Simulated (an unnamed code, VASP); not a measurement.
LiTaO3 in VASP and in the unnamed code

Contents of INCAR:

```
ALGO = Normal ; EDIFF = 1E-6
ENCUT = 750 ; GGA = PE
GGA_COMPAT = False ; ISIF = 2
ISMEAR = 0 ; LASPH = True
LCHARG = True ; LELF = True
LREAL = False ; LVHAR = True
LWAVE = False ; NBANDS = 43
NELM = 120 ; PREC = Accurate
SIGMA = 0.01
```

Contents of KPOINTS:

```
k-points
0
Gamma
  6 6 6
```

Contents of POSCAR:

```
LiTaO3
1.0
    2.5770000000      1.4878320000      4.5943330000
   -2.5770000000      1.4878320000      4.5943330000
    0.0000000000     -2.9756630000      4.5943330000
Li Ta O
2 2 6
Direct
    0.2808000000      0.2808000000      0.2808000000
    0.7808000000      0.7808000000      0.7808000000
    0.0009000000      0.0009000000      0.0009000000
    0.5009000000      0.5009000000      0.5009000000
    0.1192700000      0.3637000000      0.7264300000
    0.7264300000      0.1192700000      0.3637000000
    0.3637000000      0.7264300000      0.1192700000
    0.2264300000      0.8637000000      0.6192700000
    0.8637000000      0.6192700000      0.2264300000
    0.6192700000      0.2264300000      0.8637000000
```

Input for the unnamed code:

```yaml
crystal:
  lattice:
    - [2.577, 1.487832, 4.594333]
    - [-2.577, 1.487832, 4.594333]
    - [0.0, -2.975663, 4.594333]
  atoms:
    - { symbol: Li, position: [0.2808, 0.2808, 0.2808] }
    - { symbol: Li, position: [0.7808, 0.7808, 0.7808] }
    - { symbol: Ta, position: [0.0009, 0.0009, 0.0009] }
    - { symbol: Ta, position: [0.5009, 0.5009, 0.5009] }
    - { symbol: O, position: [0.11927, 0.3637, 0.72643] }
    - { symbol: O, position: [0.72643, 0.11927, 0.3637] }
    - { symbol: O, position: [0.3637, 0.72643, 0.11927] }
    - { symbol: O, position: [0.22643, 0.8637, 0.61927] }
    - { symbol: O, position: [0.8637, 0.61927, 0.22643] }
    - { symbol: O, position: [0.61927, 0.22643, 0.8637] }
basis:
  ecutwfc: 462.593566181796
kpoints:
  mp_grid:
    grid: [6, 6, 6]
  band_path:
    path:
      - [-0.23658, 0.23658, -0.5]
      - [0.0, 0.0, -0.5]
      - [0.0, 0.0, 0.0]
      - [0.0, 0.36829, -0.36829]
    npoints: 4
hamiltonian:
  xc: pbe
  pseudopotentials:
    kind: paw
scf:
  n_extra_bands: 10
  occupations:
    method: fixed
output:
  eigenvalues: true
```

Alike in both runs: task single point; functional PBE; k mesh 6 × 6 × 6; no spin polarisation.

|  | VASP | unnamed code |
| --- | --- | --- |
| version | VASP 6.6.1 | unnamed code |
| potentials or method | VASP PAW PBE potentials, release 64 (Li_sv, Ta_pv, O), cutoff 750 eV | plane waves, PAW |
| occupations | gaussian, width 0.01 eV | fixed |
| valence electrons in the cell | 64 | 68 |

|  | VASP | unnamed code | unnamed code less VASP |
| --- | --- | --- | --- |
| gap on the k mesh at the Fermi level (eV) | 3.87 | 3.91 | +0.035 |

VASP's potentials hold 64 valence electrons a cell and the unnamed code's 68, so a difference there can come from the potentials and not from the codes.

Spin-orbit coupling is off throughout.
